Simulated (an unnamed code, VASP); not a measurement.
# GaSn4S3 in VASP and in the unnamed code

```
CELL_PARAMETERS angstrom
5.93107 0.01707 0.01902
0.01807 5.84880 -0.02729
0.02137 -0.02629 5.83957
ATOMIC_POSITIONS crystal
Ga 0.98433 0.99806 0.99756
Sn 0.49019 0.01833 0.01670
Sn 0.49503 0.48745 0.51425
Sn 0.02379 0.49745 0.01975
Sn 0.02252 0.97881 0.50041
S 0.46775 0.02187 0.48080
S 0.46819 0.48073 0.98483
S 0.04820 0.51730 0.48570
```

Change from the starting cell: cell x1, atoms moved at random (sigma 0.1 Å) and cell strained at random (1.5 %), then relaxed without symmetry.

Alike in both runs: functional PBE; k mesh 4 × 4 × 4; occupations gaussian, width 0.2 eV; no spin polarisation.

The unnamed code relaxed the structure, and its values are those at the end. VASP's run is a single point on that final structure, the one shown.

|  | VASP | unnamed code |
| --- | --- | --- |
| version | VASP 6.6.1 | unnamed code |
| potentials or method | VASP PAW PBE potentials, release 64 (Ga_d, Sn_d, S) | scalar-relativistic, plane waves, PAW |
| plane-wave cutoff (eV) | 520 | 420 |
| valence electrons in the cell | 87 | 87 |

```tsv
	VASP	unnamed code	unnamed code less VASP
gap on the k mesh at the Fermi level (eV)	none	none	-
pressure (GPa)	0.0	0.0	+0.04
rms of the force components (eV/Å)	0.008	0.008	-0.0005
```

A gap of «none» marks a metal or a gap that the smearing closes. With one functional, cell and mesh, what is left measures potentials, basis and numerics.

Time and hardware:

|  | VASP | unnamed code |
| --- | --- | --- |
| wall time | not given | 184 s |
| run on | 1 core | 1 thread |
| processor | Intel Xeon 8259CL | Intel Xeon 6975P-C (Granite Rapids) |
| launch command | `mpirun -np 1 vasp_std > vasp.out` | `dft run input.yaml --threads 1 --pin off --max-ram 2560MiB --backend cpu --events-out ev --progress --plain --runs-dir out` |

Each run was timed once on a host shared with other jobs, which can slow it. The unnamed code's time covers its whole relaxation, of 8 steps. The unnamed code was a development build. These times show the scale of the cost.
